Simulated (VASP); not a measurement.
Wanted: the native input for a VASP 6.6.1 run.

| Quantity | Value |
| --- | --- |
| Task | relaxation of cell and atoms |
| Functional | PBE |
| Potentials or basis | VASP PAW PBE potentials, release 64 (B, Cl) |
| Cutoff | 600 eV |
| k mesh | 6 × 6 × 4 |
| Occupations | gaussian, width 0.1 eV |
| Spin | no spin polarisation |
| Dipole correction | no |
| Further INCAR settings | ALGO = Normal; EDIFF = 1e-06; IBRION = 2; EDIFFG = -0.04; NSW = 90; ISIF = 3 |

The structure of B4Cl lies in POSCAR:

```
B4Cl
1.0
    2.9844529226      0.0000000000      0.0000000000
    0.0000000000      2.9844529226      0.0000000000
    0.0000000000      0.0000000000      5.6468096104
B Cl
4 1
Direct
    0.5000000000      0.0000000000      0.6649829490
    0.0000000000      0.5000000000      0.3350170510
    0.0000000000      0.0000000000      0.5000000000
    0.5000000000      0.5000000000      0.5000000000
    0.0000000000      0.0000000000      0.0000000000
```

The input as run:

INCAR

```
  ALGO = Normal
  EDIFF = 1E-6
  EDIFFG = -0.04
  ENCUT = 600
  GGA = PE
  IBRION = 2
  ISIF = 3
  ISMEAR = 0
  LASPH = True
  LCHARG = False
  LREAL = False
  LWAVE = False
  NELM = 100
  NSW = 90
  PREC = Accurate
  SIGMA = 0.1
```

KPOINTS

```
k-points
0
Gamma
  6 6 4
```

Potentials or basis: VASP PAW PBE potentials, release 64 (B, Cl).

Launch:

```bash
$ cat potpaw_PBE.64/B/POTCAR potpaw_PBE.64/Cl/POTCAR > POTCAR
$ mpirun -np 1 vasp_std > vasp.out
```

Results of the run:

```yaml
Relaxed_volume: 10.02 Å³/atom
Relaxed_cell: a = 2.946 Å, b = 2.946 Å, c = 5.774 Å, α = 90.00°, β = 90.00°, γ = 90.00°
Space_group_after_relaxing_to_0.1_Å: P-4m2 (No. 115)
Energy_gained_by_relaxing: 9.6 meV/atom
Ionic_steps: 5
Pressure_after_relaxing: 0.2 GPa
Largest_force_after_relaxing: 0.026 eV/Å
Band_gap_on_the_k_mesh: zero (an odd number of electrons rules out a gap without spin polarisation)
```

Caveat: an odd number of electrons without spin polarisation forces a metal; a magnetic or distorted state may lie lower.

Run time: 46 s on 1 thread of Intel Xeon 8481C, on a shared host, peak memory 0.17 GiB.
